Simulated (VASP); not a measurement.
Write the native input for VASP 6.6.1 that does the following.

| Property | Result |
| --- | --- |
| Task | single point |
| Functional | HSE06 |
| Potentials or basis | VASP PAW PBE potentials, release 64 (Zn, S) |
| Cutoff | 400 eV |
| k mesh | 4 × 4 × 4 |
| Occupations | gaussian, width 0.01 eV |
| Spin | no spin polarisation |
| Dipole correction | no |
| Grid for exact exchange (PRECFOCK) | Normal |
| Further INCAR settings | ALGO = Normal; EDIFF = 1e-06; NBANDS = 16 |
| Share of exact exchange | 0.25 |
| Screening parameter | 0.2079 1/Å |

ZnS:

```
Zn S
1.0
     0.00000    2.70500    2.70500
     2.70500    0.00000    2.70500
     2.70500    2.70500    0.00000
Zn S
1 1
Direct
  0.00000 0.00000 0.00000
  0.25000 0.25000 0.25000
```

The input as run:

POSCAR

```
ZnS
1.0
    0.0000000000      2.7050000000      2.7050000000
    2.7050000000      0.0000000000      2.7050000000
    2.7050000000      2.7050000000      0.0000000000
Zn S
1 1
Direct
    0.0000000000      0.0000000000      0.0000000000
    0.2500000000      0.2500000000      0.2500000000
```

INCAR.step1

```
SYSTEM = ZnS
PREC = Accurate
ENCUT = 400
EDIFF = 1E-5
ISMEAR = 0
SIGMA = 0.01
LREAL = .FALSE.
LASPH = .TRUE.
NELM = 120
ALGO = Normal
ISIF = 2
LWAVE = .TRUE.
LCHARG = .FALSE.
GGA = PE
NBANDS = 16
GGA_COMPAT = .FALSE.
```

INCAR.step2

```
SYSTEM = ZnS
PREC = Accurate
ENCUT = 400
EDIFF = 1E-6
ISMEAR = 0
SIGMA = 0.01
LREAL = .FALSE.
LASPH = .TRUE.
NELM = 120
ALGO = Normal
ISIF = 2
LWAVE = .FALSE.
LCHARG = .FALSE.
GGA = PE
LHFCALC = .TRUE.
HFSCREEN = 0.2079
PRECFOCK = Normal
ISTART = 1
NBANDS = 16
GGA_COMPAT = .FALSE.
```

KPOINTS

```
Automatic mesh
0
G
  4 4 4
  0 0 0
```

Potentials or basis: VASP PAW PBE potentials, release 64 (Zn, S).

Launch:

```sh
$ cat potpaw_PBE.64/Zn/POTCAR potpaw_PBE.64/S/POTCAR > POTCAR
$ cp INCAR.step1 INCAR
$ mpirun -np 1 vasp_std > vasp.out
$ cp INCAR.step2 INCAR
$ mpirun -np 1 vasp_std > vasp.out
```

Results of the run:

```
Pressure               : 0.6 GPa
Band gap on the k mesh : 3.33 eV
```

Caveat: the k points lie up to 0.50 Å⁻¹ apart; the PAW data sets were made with another functional, which shifts forces and pressure a little.

It took 4.9 min on 1 thread of Intel Xeon 8481C, on a shared host, peak memory 0.25 GiB.
